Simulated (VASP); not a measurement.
# Ti (P6_3/mmc) in VASP: notebook

The runs below take Ti through relaxation of cell and atoms, with LDA.

All numbers are computed with VASP 6.6.1; they aren't measurements. Logs are shortened: lines on timing, memory, paths and dates and some standing lists are left out, and cuts for length are marked.

### Step 1. The cell of the first run

The structure is hexagonal, space group P6_3/mmc (No. 194). Conventional cell: a = 2.950 Å, b = 2.950 Å, c = 4.680 Å, α = 90.00°, β = 90.00°, γ = 120.00°. Ti (site symmetry -6m2) has 12 Ti at 2.89 to 2.95 Å within 3.8 Å.

### Step 2. Relaxation of cell and atoms, LDA

INCAR reads:

```
SYSTEM = Ti
PREC = Accurate
ENCUT = 500
EDIFF = 1E-7
ISMEAR = -1
SIGMA = 0.1
LREAL = .False.
LASPH = .True.
NELM = 120
ALGO = Normal
ISIF = 3
LWAVE = .False.
LCHARG = .False.
GGA = CA
IBRION = 2
NSW = 80
EDIFFG = -0.01
GGA_COMPAT = .False.
NELMIN = 4
```

KPOINTS reads:

```
Automatic mesh
0
Gamma
  9 9 5
  0 0 0
```

POSCAR reads:

```
Ti
1.0
    2.9500000000      0.0000000000      0.0000000000
   -1.4750000000      2.5547749400      0.0000000000
    0.0000000000      0.0000000000      4.6800000000
Ti
2
Direct
    0.3333333300      0.6666666700      0.2500000000
    0.6666666700      0.3333333300      0.7500000000
```

Potentials or basis: VASP PAW LDA potentials, release 64 (Ti_sv).

The run is started by

```bash
cat potpaw_LDA.64/Ti_sv/POTCAR > POTCAR
mpirun -np 1 vasp_std > vasp.out
```

OUTCAR:

```text
SYSTEM = Ti
   PREC = Accurate
   ENCUT = 500
   EDIFF = 1E-7
   ISMEAR = -1
   LREAL = .False.
   LASPH = .True.
   NELM = 120
   ISIF = 3
   GGA = CA
   IBRION = 2
   NSW = 80
   EDIFFG = -0.01
   NELMIN = 4

 ion  position               nearest neighbor table
   1  0.333  0.667  0.250-   2 2.89   2 2.89   2 2.89   2 2.89   2 2.89   2 2.89
   2  0.667  0.333  0.750-   1 2.89   1 2.89   1 2.89   1 2.89   1 2.89   1 2.89

  LATTYP: Found a hexagonal cell.
 ALAT       =     2.9500000000
 C/A-ratio  =     1.5864406780

  Lattice vectors:

 A1 = (   2.9500000000,   0.0000000000,   0.0000000000)
 A2 = (  -1.4750000000,   2.5547749400,   0.0000000000)
 A3 = (   0.0000000000,   0.0000000000,   4.6800000000)

Analysis of symmetry for initial positions (statically):
=====================================================================
 Subroutine PRICEL returns:
 Original cell was already a primitive cell.

 Routine SETGRP: Setting up the symmetry group for a
 hexagonal supercell.

 Subroutine GETGRP returns: Found 24 space group operations
 (whereof 12 operations were pure point group operations)
 out of a pool of 24 trial point group operations.

The static configuration has the point symmetry D_3d.
 The point group associated with its full space group is D_6h.

Analysis of symmetry for dynamics (positions and initial velocities):
=====================================================================
 Subroutine PRICEL returns:
 Original cell was already a primitive cell.

 Routine SETGRP: Setting up the symmetry group for a
 hexagonal supercell.

 Subroutine GETGRP returns: Found 24 space group operations
 (whereof 12 operations were pure point group operations)
 out of a pool of 24 trial point group operations.

The dynamic configuration has the point symmetry D_3d.
 The point group associated with its full space group is D_6h.

 Subroutine INISYM returns: Found 24 space group operations
 (whereof 12 operations are pure point group operations),
 and found     1 'primitive' translations

----------------------------------------------------------------------------------------

                                     Primitive cell

  volume of cell :      35.2712

  direct lattice vectors                    reciprocal lattice vectors
     2.950000000  0.000000000  0.000000000     0.338983051  0.195711956  0.000000000
    -1.475000000  2.554774940  0.000000000     0.000000000  0.391423911  0.000000000
     0.000000000  0.000000000  4.680000000     0.000000000  0.000000000  0.213675214

  length of vectors
     2.950000000  2.949999999  4.680000000     0.391423911  0.391423911  0.213675214

  position of ions in fractional coordinates (direct lattice)
     0.333333330  0.666666670  0.250000000
     0.666666670  0.333333330  0.750000000

  ion indices of the primitive-cell ions
   primitive index   ion index
                 1           1
                 2           2

----------------------------------------------------------------------------------------

 KPOINTS: Automatic mesh

Automatic generation of k-mesh.
 Grid dimensions read from file:
 generate k-points for:    9    9    5

 Generating k-lattice:

  Cartesian coordinates                     Fractional coordinates (reciprocal lattice)
     0.037664783  0.021745773  0.000000000     0.111111111  0.000000000  0.000000000
     0.000000000  0.043491546  0.000000000     0.000000000  0.111111111  0.000000000
     0.000000000  0.000000000  0.042735043     0.000000000  0.000000000  0.200000000

  Length of vectors
     0.043491546  0.043491546  0.042735043

  Shift w.r.t. Gamma in fractional coordinates (k-lattice)
     0.000000000  0.000000000  0.000000000

 Subroutine IBZKPT returns following result:
 ===========================================

 Found     36 irreducible k-points:

 Following reciprocal coordinates:
            Coordinates               Weight
  0.000000  0.000000  0.000000      1.000000
  0.111111 -0.000000  0.000000      6.000000
  0.222222 -0.000000  0.000000      6.000000
  0.333333 -0.000000  0.000000      6.000000
  0.444444 -0.000000  0.000000      6.000000
  0.111111  0.111111  0.000000      6.000000
[... 16 lines left out ...]
  0.333333  0.222222  0.200000     24.000000
  0.333333  0.333333  0.200000      4.000000
 [... further k-points ...]
   k-points           NKPTS =     36   k-points in BZ     NKDIM =     36   number of bands    NBANDS=     16
   number of dos      NEDOS =    301   number of ions     NIONS =      2
   total plane-waves  NPLWV =  20736
   dimension x,y,z NGX =    24 NGY =   24 NGZ =   36
   dimension x,y,z NGXF=    48 NGYF=   48 NGZF=   72
   ions per type =               2
   NGX,Y,Z   is equivalent  to a cutoff of  13.53, 13.53, 12.79 a.u.
   NGXF,Y,Z  is equivalent  to a cutoff of  27.05, 27.05, 25.58 a.u.
 SYSTEM =  Ti
   PREC   = accura    normal or accurate (medium, high low for compatibility)
   ISTART =      0    job   : 0-new  1-cont  2-samecut
   ICHARG =      2    charge: 1-file 2-atom 10-const
   ISPIN  =      1    spin polarized calculation?
   LNONCOLLINEAR =      F non collinear calculations
   LSORBIT =      F    spin-orbit coupling
   LASPH  =      T    aspherical Exc in radial PAW
   ENCUT  =  500.0 eV  36.75 Ry    6.06 a.u.   5.38  5.38  8.53*2*pi/ulx,y,z
   NELM   =    120;   NELMIN=  4; NELMDL= -5     # of ELM steps
   EDIFF  = 0.1E-06   stopping-criterion for ELM
   LREAL  =      F    real-space projection
   EDIFFG = -.1E-01   stopping-criterion for IOM
   NSW    =     80    number of steps for IOM
   IBRION =      2    ionic relax: 0-MD 1-quasi-New 2-CG
   NFREE  =      1    steps in history (QN), initial steepest desc. (CG)
   ISIF   =      3    stress and relaxation
   ISYM   =      2    0-nonsym 1-usesym 2-fastsym
   POTIM  = 0.5000    time-step for ionic-motion
   TEBEG  =    0.0;   TEEND  =   0.0 temperature during run
   PSTRESS=    0.0 pullay stress
   NELECT =      24.0000    total number of electrons
   NUPDOWN=      -1.0000    fix difference up-down
   EMIN   =  10.00;   EMAX   =-10.00  energy-range for DOS
   EFERMI =   0.00;   METHOD = LEGACY
   ISMEAR =    -1;   SIGMA  =   0.10  broadening in eV -4-tet -1-fermi 0-gaus
   EFERMI_NEDOS =   21; number of points for ismear=-14 and -15
   IALGO  =     38    algorithm
   IMIX   =      4    mixing-type and parameters
     AMIX     =   0.40;   BMIX     =  1.00
     AMIX_MAG =   1.60;   BMIX_MAG =  1.00
  volume/ion in A,a.u.               =      17.64       119.01
  Fermi-wavevector in a.u.,A,eV,Ry     =   1.439920  2.721055 28.209912  2.073370
  Thomas-Fermi vector in A             =   2.558722
   LORBIT       =      0    0 simple, 1 ext, 2 COOP (PROOUT), +10 PAW based schemes
   GGA     = CA    functional components
   LHFCALC =     F    Hartree Fock is set to
   AEXX    =    0.0000 exact exchange contribution
   IVDW    =     0    specifies the selected vdW correction
   LEPSILON=     F    determine dielectric tensor
   LRPA    =     F    only Hartree local field effects (RPA)
 conjugate gradient relaxation of ions
 non-spin polarized calculation
  energy-cutoff  :      500.00
  volume of cell :       35.27
 maximum number of plane-waves:       929
 NGX is ok and might be reduce to    24

--------------------------------------- Ionic step        1  -------------------------------------------

 number of electron      24.0000002 magnetization

 Free energy of the ion-electron system (eV)
  ---------------------------------------------------
  ext. energy  EPLUGINS =         0.00000000
  ---------------------------------------------------
  free energy    TOTEN  =       -17.03600540 eV

  energy without entropy =      -16.95657402  energy(sigma->0) =      -16.99628971

------------------------ aborting loop because EDIFF is reached ----------------------------------------

  FORCE on cell =-STRESS in cart. coord.  units (eV):
  Direction    XX          YY          ZZ          XY          YZ          ZX
  --------------------------------------------------------------------------------------
  -------------------------------------------------------------------------------------
  Total       -2.1267782     -2.1267782     -2.2208792     -0.0000000      0.0000000      0.0000000
  in kB      -96.6078175    -96.6078174   -100.8823079     -0.0000000      0.0000000      0.0000000
  external PRESSURE =     -98.0326476 kB  Pullay stress =       0.0000000 kB
[... 165 lines left out ...]
  energy  without entropy=      -17.0676918527  energy(sigma->0) =      -17.10250355

--------------------------------------- Ionic step        6  -------------------------------------------

 number of electron      24.0000004 magnetization

 Free energy of the ion-electron system (eV)
  ---------------------------------------------------
  ext. energy  EPLUGINS =         0.00000000
  ---------------------------------------------------
  free energy    TOTEN  =       -17.13732026 eV

  energy without entropy =      -17.06775741  energy(sigma->0) =      -17.10253884

 E-fermi :   8.8943     XC(G=0): -12.1538

 val. band max:        8.8213705270   @ k =   0.1111  -0.0000   0.2000
 cond. band min:       8.9469831847   @ k =   0.0000   0.0000   0.4000
 fundamental gap:      0.1256126578
 Fermi energy:         8.8943232415

 k-point     1 :       0.0000    0.0000    0.0000
  band No.  band energies     occupation
      1     -47.1180      2.00000
      2     -46.9221      2.00000
      3     -24.1901      2.00000
      4     -23.3611      2.00000
      5     -23.3611      2.00000
      6     -23.2577      2.00000
[... 8 lines left out ...]
     15      10.2636      0.00000
     16      10.2636      0.00000
[... 420 lines left out ...]
  band No.  band energies     occupation
      1     -46.9038      2.00000
      2     -46.9038      2.00000
      3     -23.8454      2.00000
      4     -23.8454      2.00000
      5     -23.8439      2.00000
      6     -23.5981      2.00000
[... 8 lines left out ...]
     15      10.4920      0.00000
     16      11.9238      0.00000

 [... further k-points ...]
[... 5 lines left out ...]
  --------------------------------------------------------------------------------------
  -------------------------------------------------------------------------------------
  Total       -0.0083430     -0.0083430      0.0067823      0.0000000      0.0000000      0.0000000
  in kB       -0.4153070     -0.4153070      0.3376186      0.0000000      0.0000000      0.0000000
  external PRESSURE =      -0.1643318 kB  Pullay stress =       0.0000000 kB
[... 17 lines left out ...]
  FREE ENERGIE OF THE ION-ELECTRON SYSTEM (eV)
  ---------------------------------------------------
  free  energy   TOTEN  =       -17.1373202582 eV

  energy  without entropy=      -17.0677574123  energy(sigma->0) =      -17.10253884

 reached required accuracy - stopping structural energy minimisation
```

Wall time 1.8 min (1 thread of AMD EPYC 7R43 (Zen 3), shared host); peak memory 0.11 GiB.

Results:

| Property | Result |
| --- | --- |
| Free energy | -17.1373 eV |
| Relaxed volume | 16.09 Å³/atom |
| Relaxed cell | a = 2.862 Å, b = 2.862 Å, c = 4.536 Å, α = 90.00°, β = 90.00°, γ = 120.00° |
| Space group after relaxing (to 0.1 Å) | P6_3/mmc (No. 194) |
| Energy gained by relaxing | 50.7 meV/atom |
| Ionic steps | 6 |
| Pressure after relaxing | 0.0 GPa |
| Band gap on the k mesh | zero (bands 12 and 13 overlap by 1.07 eV) |

The path:
```csv
step,energy change (eV),largest force (eV/Å),pressure (GPa),volume (Å³)
1,0.0000,0.0000,-9.80,35.27
2,-0.0397,0.0000,9.66,30.04
3,-0.1013,0.0000,-0.09,32.20
4,-0.1013,0.0000,0.14,32.15
5,-0.1013,0.0000,-0.09,32.21
6,-0.1013,0.0000,-0.02,32.19
```

Final structure:
```xyz
2
Lattice="2.8623 0.0000 0.0000 -1.4311 2.4788 0.0000 0.0000 0.0000 4.5364" Properties=species:S:1:pos:R:3 pbc="T T T"
Ti    0.0000    1.6525    1.1341
Ti    1.4311    0.8263    3.4023
```

LDA usually gives volumes a few per cent too small. Zero-point motion and thermal expansion aren't in these numbers.

(Continued in part 2 of 2.)

The gap in the log of VASP goes by the Fermi energy; the results here count the filled bands.